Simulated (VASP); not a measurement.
Input of a VASP 6.6.1 run:

INCAR

```
PREC     = Accurate       # precision mode
ENCUT    = 520            # plane-wave cutoff, eV
EDIFF    = 1E-7           # SCF threshold, eV
ISMEAR   = 0              # smearing method
SIGMA    = 0.15           # smearing width, eV
LREAL    = F              # projectors in reciprocal space
LASPH    = T              # aspherical terms in the spheres
NELM     = 60             # most SCF steps
ALGO     = Normal         # electronic algorithm
ISIF     = 2              # what is computed and relaxed
LWAVE    = F              # write WAVECAR
LCHARG   = F              # write CHGCAR
GGA      = PE             # functional
NBANDS   = 33             # bands
```

The input KPOINTS:

```
Automatic mesh
0
Gamma
  3 2 2
```

File POSCAR:

```
PtICl
1.0
    3.9532611806      0.0000000000      0.0121968527
    0.0000000000      5.6300033556      0.0000000000
   -0.0497412226      0.0000000000      7.3223452802
Pt I Cl
2 2 2
Direct
    0.2491795531      0.2500000000      0.3632732970
    0.7508204469      0.7500000000      0.6367267030
    0.7508348089      0.2500000000      0.6292804746
    0.2491651911      0.7500000000      0.3707195254
    0.7479208815      0.2500000000      0.1611578924
    0.2520791185      0.7500000000      0.8388421076
```

Potentials or basis: VASP PAW PBE potentials, release 64 (Pt, I, Cl).

Command:

```bash
$ cat potpaw_PBE.64/Pt/POTCAR potpaw_PBE.64/I/POTCAR potpaw_PBE.64/Cl/POTCAR > POTCAR
$ mpirun -np 1 vasp_std > vasp.out
```

What does it give for the band gap on the k mesh?

Zero (band 24 reaches 5.51 eV, above the bottom of band 25 at 4.48 eV).

What does it give for the pressure?

-0.2 GPa.

Predict the largest force.

0.015 eV/Å.

Forces on the atoms (eV/Å):
```
Pt  -0.001  0.000  0.015
Pt   0.001  0.000 -0.015
I   -0.001  0.000 -0.012
I    0.001  0.000  0.012
Cl   0.002  0.000  0.008
Cl  -0.002  0.000 -0.008
```

Caveat: the k points lie up to 0.56 Å⁻¹ apart; spin-orbit coupling is left out, which moves the levels of the heavy elements.

The PBE single point behind this (6 atoms in its input) needed 90 s of wall time on one MPI rank of Intel Xeon 8259CL. The host was shared with other jobs.
